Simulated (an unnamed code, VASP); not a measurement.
## K2Be2Pt in VASP and in the unnamed code

```xyz
5
Lattice="4.5184 0.0000 0.0000 0.0000 4.5184 0.0000 0.0000 0.0000 5.2015" Properties=species:S:1:pos:R:3 pbc="T T T"
K     2.2592    0.0000    0.4855
K     0.0000    2.2592    0.4855
Be    0.0000    0.0000    1.5997
Be    2.2592    2.2592    2.6830
Pt    0.0000    0.0000    4.1486
```

Alike in both runs: task relaxation of cell and atoms; functional PBE; k mesh 4 × 4 × 4; occupations gaussian, width 0.1 eV; no spin polarisation.

|  | VASP | unnamed code |
| --- | --- | --- |
| version | VASP 6.6.1 | unnamed code |
| potentials or method | VASP PAW PBE potentials, release 64 (K_sv, Be, Pt_sv_GW) | scalar-relativistic, plane waves, PAW |
| plane-wave cutoff (eV) | 570 | 420 |
| valence electrons in the cell | 40 | 40 |

```tsv
	VASP	unnamed code	unnamed code less VASP
gap on the k mesh at the Fermi level, each at its own relaxed structure (eV)	none	none	-
relaxed volume (Å³/atom)	30.43	32.65	+2.220
relaxed length of the cell vector where the two differ most in proportion (Å)	5.935	6.139	+0.2042
```

A gap of «none» marks a metal or a gap that the smearing closes. One of these differences is far larger than is usual between the two programs; its cause wasn't traced.

Neither program's run includes spin-orbit coupling. Noted on VASP's run: the volume moved by over 15 %.

Time and hardware:

- unnamed code: 81 s of wall time on 1 thread of an Arm Neoverse V2, started by `dft run input.yaml --threads 1 --pin off --max-ram 2560MiB --backend cpu --events-out ev --progress --plain --runs-dir out`.

Each time is that of a single run on a host shared with other jobs, which can slow it. The unnamed code's time covers its whole relaxation, of 18 steps. The unnamed code was a development build. These times show the scale of the cost.
